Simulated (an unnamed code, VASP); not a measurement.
# NbC in VASP and in the unnamed code

```
Nb C
1.0
     0.00000    2.27838    2.27838
     2.27838    0.00000    2.27838
     2.27838    2.27838    0.00000
Nb C
1 1
Direct
  0.00000 0.00000 0.00000
  0.50000 0.50000 0.50000
```

Alike in both runs: task single point; functional PBEsol; k mesh 10 × 10 × 10; occupations fermi-dirac, width 0.05 eV; no spin polarisation.

```csv
,VASP,unnamed code
version,VASP 6.6.1,unnamed code
potentials or method,"VASP PAW PBE potentials, release 64 (Nb_sv, C)",unnamed-code PAW
plane-wave cutoff (eV),600,420
valence electrons in the cell,17,17
```

The unnamed code gave:

- gap on the k mesh at the Fermi level (eV): none
- pressure (GPa): -19.7

Which values does VASP return?

gap on the k mesh at the Fermi level (eV): none; pressure (GPa): -20.1.

VASP's potentials were made for PBE, not for PBEsol. A gap of «none» marks a metal or a gap that the smearing closes.

Run times:

- unnamed code: 1.1 s of wall time on 1 thread of an Intel Xeon at 2.3 GHz, started by `dft run input.yaml --threads 1 --pin off --max-ram 3584MiB --backend cpu --events-out ev --progress --plain --runs-dir out`.

Each run was timed once on a host shared with other jobs, which can slow it. A run may also have computed things that aren't shown. The unnamed code was a development build.
